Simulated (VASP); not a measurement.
# Si16C15 (a cell with a defect) in VASP: further runs, part 2 of 2

VASP 6.6.1. The steps go on from the part before.

### Step 3. Single point, PBE

Input file INCAR:

```
PREC = Accurate
ENCUT = 520
EDIFF = 1E-6
ISMEAR = -1
SIGMA = 0.01
LREAL = Auto
LASPH = True
NELM = 120
ALGO = Normal
ISIF = 2
LWAVE = False
LCHARG = True
GGA = PE
LELF = True
LVHAR = True
NBANDS = 83
GGA_COMPAT = False
```

Input file KPOINTS:

```
Automatic mesh
0
Gamma
  1 1 1
  0.25 0.25 0.25
```

Input file POSCAR:

```
Si16C15
1.0
   -4.3797050000      4.3797050000     -4.3797050000
    4.3797050000      4.3797050000      4.3797050000
    4.3797050000     -4.3797050000     -4.3797050000
Si C
16 15
Direct
   -0.0035218125     -0.0331502921      0.7445912453
   -0.0035137070      0.2442948783      0.5066050111
   -0.0035142778      0.5053093759      0.2455988474
   -0.0035059439      0.7432980075     -0.0318350209
    0.2469567014     -0.0012222284      0.4943082925
    0.2200521496      0.2499258512      0.2512285645
    0.2469582997      0.4930114015      0.0000751192
    0.2575015897      0.7489158516      0.7502177658
    0.4907159272     -0.0055527712      0.2462221771
    0.4907244894      0.2449246011     -0.0042457197
    0.5022378220      0.5001949903      0.7519759893
    0.5022518640      0.7506809249      0.5015104899
    0.7728910965      0.0263537156      0.0276522049
    0.7460068658      0.2425247819      0.7496034550
    0.7354574109      0.4878946185      0.4891959618
    0.7460089207      0.7482937778      0.2438294360
    0.4732556188      0.2353446180      0.2366522403
   -0.0035182735      0.2346443425      0.7591577515
   -0.0035210134      0.4965998852      0.4979011143
   -0.0035079988      0.7578625729      0.2359461425
    0.2512515112     -0.0070878061      0.7420344521
    0.2486659490      0.2524860693      0.5085543433
    0.2486651498      0.5072501458      0.2537912942
    0.2512590460      0.7407357345     -0.0057779006
    0.4964825256     -0.0033931509      0.4979111607
    0.4964817265      0.4966070774     -0.0020921500
    0.5197158256      0.7585771188      0.7598792613
    0.7443045822      0.0003099524      0.2563763998
    0.7443005865      0.2550738006      0.0016092408
    0.7417254130      0.4859644656      0.7394533422
    0.7417190199      0.7381488023      0.4872623841
```

Potentials or basis: VASP PAW PBE potentials, release 64 (Si, C).

Started as:

```bash
$ cat potpaw_PBE.64/Si/POTCAR potpaw_PBE.64/C/POTCAR > POTCAR
$ mpirun -np 1 vasp_std > vasp.out
```

OUTCAR:

```text
PREC = Accurate
   ENCUT = 520
   EDIFF = 1E-6
   ISMEAR = -1
   LREAL = Auto
   LASPH = True
   NELM = 120
   ISIF = 2
   GGA = PE

 ion  position               nearest neighbor table
   1  0.996  0.967  0.745-  31 1.88  21 1.88  18 2.00   4 2.77  15 2.97   8 2.97  12 3.07  10 3.07
                            16 3.11   5 3.11
   2  0.996  0.244  0.507-  28 1.89  22 1.89  19 1.94  18 1.94   6 2.97  13 2.97   7 3.06  14 3.06
                             5 3.07  16 3.07   8 3.13  15 3.13  11 3.13   9 3.13
   3  0.996  0.505  0.246-  23 1.89  29 1.89  19 1.94  20 1.94   6 2.97  13 2.97  16 3.06   5 3.06
                            14 3.07   7 3.07   8 3.13  15 3.13  10 3.13  12 3.13
   4  0.996  0.743  0.968-  24 1.88  30 1.88  20 2.00   1 2.77   8 2.97  15 2.97   9 3.07  11 3.07
                             7 3.11  14 3.11
   5  0.247  0.999  0.494-  21 1.88  22 1.89  25 1.89  20 1.90   9 3.05   3 3.06   6 3.07   2 3.07
                            14 3.09  16 3.10  11 3.11  10 3.11   1 3.11  12 3.12   8 3.13
   6  0.220  0.250  0.251-  23 1.88  22 1.88  17 2.00  13 2.77   2 2.97   3 2.97   5 3.07   7 3.07
                            11 3.11  12 3.11
   7  0.247  0.493  0.000-  24 1.88  23 1.89  26 1.89  18 1.90  10 3.05   2 3.06   6 3.07   3 3.07
[... 264 lines left out ...]
      4      -5.9185      2.00000
      5      -3.6896      2.00000
      6      -3.6797      2.00000
[... 66 lines left out ...]
     73      11.9159      0.00000
     74      12.0067      0.00000
 [bands above 74 left out]

------------------------ aborting loop because EDIFF is reached ----------------------------------------

  FORCE on cell =-STRESS in cart. coord.  units (eV):
  Direction    XX          YY          ZZ          XY          YZ          ZX
  --------------------------------------------------------------------------------------
  -------------------------------------------------------------------------------------
  Total       10.8783759     -7.7710430     -7.7708979      0.0014212      0.0007706     -0.0046446
  in kB       51.8656798    -37.0506068    -37.0499148      0.0067758      0.0036738     -0.0221442
  external PRESSURE =      -7.4116139 kB  Pullay stress =       0.0000000 kB

 VOLUME and BASIS-vectors are now :
 -----------------------------------------------------------------------------
  energy-cutoff  :      520.00
  volume of cell :      336.04
      direct lattice vectors                 reciprocal lattice vectors
    -4.379705000  4.379705000 -4.379705000     0.000000000  0.114162940 -0.114162940
     4.379705000  4.379705000  4.379705000     0.114162940  0.114162940  0.000000000
     4.379705000 -4.379705000 -4.379705000     0.114162940  0.000000000 -0.114162940

 POSITION                                       TOTAL-FORCE (eV/Angst)
 -----------------------------------------------------------------------------------
      3.13133      5.33771     -3.39085        -0.001031      0.003021      0.002032
     -1.07560      3.21547     -5.51316        -0.001319     -0.004890      0.001071
     -1.07556      5.50177     -3.22686        -0.001860      0.000117     -0.000041
      3.13135      3.37950     -5.34920        -0.002191     -0.004545     -0.001037
      5.45768      3.29102      1.12783         0.000447     -0.003583     -0.003450
      1.23115      0.95806     -0.96947         0.001797      0.000093      0.000503
[... 23 lines left out ...]
      2.11843      2.13833     -4.35875        -0.000868     -0.003334      0.003338
      2.11843      4.34732     -2.14970        -0.005913     -0.006343     -0.001076
 -----------------------------------------------------------------------------------
    total drift:                               -0.005269      0.047560     -0.018372

  FREE ENERGIE OF THE ION-ELECTRON SYSTEM (eV)
  ---------------------------------------------------
  free  energy   TOTEN  =      -225.8885217574 eV

  energy  without entropy=     -225.8885217574  energy(sigma->0) =     -225.88852176
```

OSZICAR:

```text
N       E                     dE             d eps       ncg     rms          rms(c)
DAV:   1     0.371883310814E+03    0.37188E+03   -0.56792E+04   166   0.135E+03
DAV:   2    -0.213284858122E+03   -0.58517E+03   -0.55220E+03   201   0.233E+02
DAV:   3    -0.253390389292E+03   -0.40106E+02   -0.39592E+02   196   0.583E+01
DAV:   4    -0.254317528817E+03   -0.92714E+00   -0.92539E+00   204   0.963E+00
DAV:   5    -0.254336847002E+03   -0.19318E-01   -0.19310E-01   204   0.141E+00    0.337E+01
DAV:   6    -0.226436999335E+03    0.27900E+02   -0.96021E+01   177   0.241E+01    0.149E+01
DAV:   7    -0.226012038080E+03    0.42496E+00   -0.82318E+00   196   0.764E+00    0.684E+00
DAV:   8    -0.225893332764E+03    0.11871E+00   -0.46898E-01   196   0.200E+00    0.222E+00
DAV:   9    -0.225886588114E+03    0.67447E-02   -0.70259E-02   196   0.910E-01    0.338E-01
DAV:  10    -0.225887803543E+03   -0.12154E-02   -0.95365E-03   196   0.287E-01    0.196E-01
DAV:  11    -0.225888387264E+03   -0.58372E-03   -0.11717E-03   188   0.118E-01    0.833E-02
DAV:  12    -0.225888515146E+03   -0.12788E-03   -0.26456E-04   196   0.580E-02    0.224E-02
DAV:  13    -0.225888519337E+03   -0.41907E-05   -0.24394E-05   196   0.166E-02    0.801E-03
DAV:  14    -0.225888521403E+03   -0.20657E-05   -0.30025E-06   172   0.559E-03    0.353E-03
DAV:  15    -0.225888521757E+03   -0.35470E-06   -0.64773E-07    92   0.291E-03
   1 F= -.22588852E+03 E0= -.22588852E+03  d E =-.131056E-11
```

Run time: 84 s. Hardware: 1 thread of Intel Xeon (Emerald Rapids), shared host; peak memory 0.39 GiB.

What came out:

```yaml
Free_energy: -225.8885 eV
Pressure: -0.7 GPa
Largest_force: 0.013 eV/Å
Band_gap_on_the_k_mesh: 1.33 eV
```

Forces on the atoms (eV/Å):
```
Si  -0.001  0.003  0.002
Si  -0.001 -0.005  0.001
Si  -0.002  0.000  0.000
Si  -0.002 -0.005 -0.001
Si   0.000 -0.004 -0.003
Si   0.002  0.000  0.001
Si  -0.001  0.000  0.000
Si   0.004  0.001  0.001
Si  -0.002  0.002  0.000
Si  -0.002 -0.001  0.000
Si  -0.001  0.002  0.006
Si  -0.001 -0.004  0.004
Si   0.000 -0.003  0.001
Si   0.000  0.004 -0.001
Si   0.001 -0.001 -0.001
Si   0.001  0.001 -0.005
C   -0.006 -0.001  0.004
C    0.007 -0.002  0.001
C    0.005  0.007 -0.006
C    0.011  0.002  0.005
C   -0.002 -0.001 -0.003
C    0.000 -0.004 -0.001
C    0.001  0.003  0.005
C   -0.004  0.000 -0.003
C    0.005  0.007 -0.006
C    0.005  0.007 -0.006
C   -0.010 -0.001 -0.003
C   -0.002 -0.004  0.000
C    0.001  0.006  0.006
C   -0.001 -0.003  0.003
C   -0.006 -0.006 -0.001
```

Stress tensor (GPa, compression positive):
```
 5.19  0.00  0.00
 0.00 -3.71  0.00
 0.00  0.00 -3.70
```

Caveat: the k points lie up to 1.01 Å⁻¹ apart, too coarse for converged energies, forces and pressures.

### Step 4. Single point, r2SCAN

Input file POSCAR:

```
Si16C15
1.0
   -4.3797050000      4.3797050000     -4.3797050000
    4.3797050000      4.3797050000      4.3797050000
    4.3797050000     -4.3797050000     -4.3797050000
Si C
16 15
Direct
   -0.0035217600     -0.0331502800      0.7445912100
   -0.0035137200      0.2442948700      0.5066050700
   -0.0035142900      0.5053093300      0.2455988400
   -0.0035059700      0.7432979900     -0.0318350500
    0.2469566100     -0.0012222700      0.4943082300
    0.2200522000      0.2499258800      0.2512285600
    0.2469582500      0.4930112900      0.0000750700
    0.2575015900      0.7489158600      0.7502178600
    0.4907160000     -0.0055527500      0.2462222200
    0.4907245600      0.2449246300     -0.0042457100
    0.5022378300      0.5001950400      0.7519759900
    0.5022518700      0.7506809200      0.5015105700
    0.7728910300      0.0263536500      0.0276521600
    0.7460068800      0.2425247800      0.7496034000
    0.7354574200      0.4878945900      0.4891960000
    0.7460089100      0.7482937300      0.2438294000
    0.4732555800      0.2353446000      0.2366522400
   -0.0035183700      0.2346442600      0.7591576800
   -0.0035209900      0.4965999200      0.4979011400
   -0.0035080700      0.7578625900      0.2359461300
    0.2512514700     -0.0070878400      0.7420343900
    0.2486659400      0.2524861000      0.5085543500
    0.2486651700      0.5072501600      0.2537913100
    0.2512591000      0.7407358200     -0.0057778600
    0.4964826200     -0.0033931600      0.4979111700
    0.4964817100      0.4966070900     -0.0020921800
    0.5197158000      0.7585771300      0.7598791900
    0.7443045900      0.0003099600      0.2563764300
    0.7443006400      0.2550738000      0.0016093000
    0.7417253900      0.4859644700      0.7394532800
    0.7417190800      0.7381488300      0.4872624200
```

Input file INCAR.step1:

```
PREC     = Accurate       # precision mode
ENCUT    = 580            # plane-wave cutoff, eV
ISMEAR   = -1             # smearing method
SIGMA    = 0.01           # smearing width, eV
LREAL    = Auto         
LASPH    = T              # aspherical terms in the spheres
NELM     = 120            # most SCF steps
NBANDS   = 83             # bands
GGA      = PE             # functional
ALGO     = Normal         # electronic algorithm
EDIFF    = 1E-5           # SCF threshold, eV
LWAVE    = T              # write WAVECAR
LCHARG   = F              # write CHGCAR
GGA_COMPAT= F
```

Input file INCAR.step2:

```
PREC     = Accurate       # precision mode
ENCUT    = 580            # plane-wave cutoff, eV
EDIFF    = 1E-6           # SCF threshold, eV
ISMEAR   = -1             # smearing method
SIGMA    = 0.01           # smearing width, eV
LREAL    = Auto         
LASPH    = T              # aspherical terms in the spheres
NELM     = 120            # most SCF steps
ALGO     = Normal         # electronic algorithm
ISIF     = 2              # what is computed and relaxed
LWAVE    = F              # write WAVECAR
LCHARG   = F              # write CHGCAR
METAGGA  = R2SCAN         # meta-GGA
LMIXTAU  = T            
NBANDS   = 83             # bands
ISTART   = 1            
GGA_COMPAT= F
```

KPOINTS is that of step 3.

Started as:

```bash
$ cat potpaw_PBE.64/Si/POTCAR potpaw_PBE.64/C/POTCAR > POTCAR
$ cp INCAR.step1 INCAR
$ mpirun -np 1 vasp_std > vasp.out
$ cp INCAR.step2 INCAR
$ mpirun -np 1 vasp_std > vasp.out
```

Wall time 8.4 min (1 thread of Intel Xeon 8481C, shared host); peak memory 0.53 GiB.

Results (log left out):

| Item | Value |
| --- | --- |
| Free energy | -292.7757 eV |
| Pressure | -4.3 GPa |
| Largest force | 0.196 eV/Å |
| Band gap on the k mesh | 1.56 eV |

Forces on the atoms (eV/Å):
```
Si  -0.177  0.059  0.058
Si  -0.025 -0.006 -0.004
Si  -0.025  0.006  0.007
Si  -0.178 -0.060 -0.057
Si   0.014  0.022 -0.024
Si   0.177  0.057 -0.057
Si   0.017  0.021 -0.023
Si   0.024  0.005 -0.007
Si  -0.018 -0.023 -0.022
Si  -0.018  0.019  0.025
Si  -0.017 -0.021 -0.022
Si  -0.017  0.020  0.026
Si   0.179 -0.056  0.055
Si   0.016 -0.022  0.023
Si   0.027 -0.004  0.000
Si   0.017 -0.021  0.022
C   -0.060  0.038 -0.037
C    0.061  0.037  0.036
C    0.001  0.001  0.000
C    0.061 -0.037 -0.036
C    0.004 -0.031 -0.011
C   -0.004 -0.010  0.032
C   -0.003 -0.031  0.011
C    0.003  0.012  0.032
C    0.000  0.000  0.001
C    0.000  0.000  0.000
C   -0.059 -0.038  0.036
C   -0.004  0.031 -0.010
C   -0.003  0.010 -0.032
C    0.005  0.032  0.009
C    0.004 -0.011 -0.033
```

Stress tensor (GPa, compression positive):
```
 2.31  0.00  0.00
 0.00 -7.60  0.00
 0.00  0.00 -7.60
```

Levels at points of the mesh, in eV from the valence-band top:
```
           k point  band 59  band 60  band 61  band 62  band 63  band 64  band 65  band 66
(0.25, 0.25, 0.25)    -1.91    -1.91    -1.82     0.00     1.56     1.56     2.39     2.67
```

Caveat: the k points lie up to 1.01 Å⁻¹ apart, too coarse for converged energies, forces and pressures; the PAW data sets were made with another functional, which shifts forces and pressure a little.
